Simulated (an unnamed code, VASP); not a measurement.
# In3Se in VASP and in the unnamed code

The input INCAR:

```
SYSTEM = In3Se
PREC = Accurate
ENCUT = 520
EDIFF = 1E-6
ISMEAR = 0
SIGMA = 0.15
LREAL = .False.
LASPH = .True.
NELM = 80
ALGO = Normal
ISIF = 2
LWAVE = .False.
LCHARG = .True.
GGA = PS
IVDW = 12
LELF = .True.
LVHAR = .True.
NBANDS = 30
```

The input KPOINTS:

```
regular mesh
0
Gamma
  10 10 10
  0 0 0
```

POSCAR

```
In3Se
1.0
    4.5876505731      0.0000000000      0.0000000000
    0.0000000000      4.5876505731      0.0000000000
    0.0000000000      0.0000000000      4.5876505731
In Se
3 1
Direct
    0.0000000000      0.5000000000      0.5000000000
    0.5000000000      0.0000000000      0.5000000000
    0.5000000000      0.5000000000      0.0000000000
    0.0000000000      0.0000000000      0.0000000000
```

Input for the unnamed code:

```yaml
crystal:
  lattice:
    - [4.5876505731, 0.0, 0.0]
    - [0.0, 4.5876505731, 0.0]
    - [0.0, 0.0, 4.5876505731]
  atoms:
    - { symbol: In, position: [0.0, 0.5, 0.5] }
    - { symbol: In, position: [0.5, 0.0, 0.5] }
    - { symbol: In, position: [0.5, 0.5, 0.0] }
    - { symbol: Se, position: [0.0, 0.0, 0.0] }
basis:
  ecutwfc: 420
kpoints:
  mp_grid: { grid: [10, 10, 10] }
hamiltonian:
  xc: pbesol
  pseudopotentials: { kind: paw, paw: { folder: soft_1 } }
  dispersion: d3bj
scf:
  occupations: { method: gaussian, width: 0.15 }
output:
  forces: true
  stress: true
  eigenvalues: true
  write_density: true
  write_potential: true
  elf: true
  volumetric_format: npy
```

Alike in both runs: task single point; functional PBEsol; dispersion D3(BJ); k mesh 10 × 10 × 10; occupations gaussian, width 0.15 eV; no spin polarisation.

|  | VASP | unnamed code |
| --- | --- | --- |
| version | VASP 6.6.1 | unnamed code |
| potentials or method | VASP PAW PBE potentials, release 64 (In_d, Se) | scalar-relativistic, plane waves, PAW |
| plane-wave cutoff (eV) | 520 | 420 |
| valence electrons in the cell | 45 | 55 |

|  | VASP | unnamed code | unnamed code less VASP |
| --- | --- | --- | --- |
| gap on the k mesh at the Fermi level (eV) | none | none | - |
| pressure (GPa) | 0.0 | 0.0 | +0.01 |

VASP's potentials were made for PBE, not for PBEsol, and the unnamed code warns of the same on its side. A gap of «none» marks a metal or a gap that the smearing closes. VASP's potentials hold 45 valence electrons a cell and the unnamed code's 55, so a difference there can come from the potentials and not from the codes.

Cost of the runs:

|  | VASP | unnamed code |
| --- | --- | --- |
| wall time | not given | 3.2 s |
| run on | 1 core | 2 threads |
| processor | Intel Xeon 6975P-C (Granite Rapids) | Intel Xeon 6975P-C (Granite Rapids) |
| launch command | `mpirun -np 1 vasp_std > vasp.out` | `dft run input.yaml --threads 2 --pin off --max-ram 4096MiB --backend cpu --events-out ev --progress --plain --runs-dir out` |

Each time is that of a single run on a shared host, so it is rough. A time includes anything else that the run computed. The unnamed code was a development build.
